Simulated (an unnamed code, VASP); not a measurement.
One calculation of Rh, two programs

```
Rh
1.0
     3.79718    0.00000    0.00000
    -1.89859    3.28845    0.00000
     0.00000    0.00000    5.29864
Rh
4
Direct
  0.00000 0.00000 0.00000
  0.00000 0.00000 0.50000
  0.33333 0.66667 0.75000
  0.66667 0.33333 0.25000
```

Alike in both runs: task relaxation of cell and atoms; functional PBE; k mesh 15 × 15 × 10; occupations gaussian, width 0.1 eV; no spin polarisation.

|  | VASP | unnamed code |
| --- | --- | --- |
| version | VASP 6.6.1 | unnamed code |
| potentials or method | VASP PAW PBE potentials, release 64 (Rh_pv) | scalar-relativistic, plane waves, PAW |
| plane-wave cutoff (eV) | 600 | 420 |
| valence electrons in the cell | 60 | 68 |

The unnamed code gave:

```
gap on the k mesh at the Fermi level, each at its own relaxed structure (eV)  : none
relaxed volume (Å³/atom)                                                      : 16.52
relaxed length of the cell vector where the two differ most in proportion (Å) : 3.779
```

Task: Estimate VASP's values.

Result: gap on the k mesh at the Fermi level, each at its own relaxed structure (eV): none; relaxed volume (Å³/atom): 16.52; relaxed length of the cell vector where the two differ most in proportion (Å): 3.777.

A gap of «none» marks a metal or a gap that the smearing closes. VASP's potentials hold 60 valence electrons a cell and the unnamed code's 68, so a difference there can come from the potentials and not from the codes.
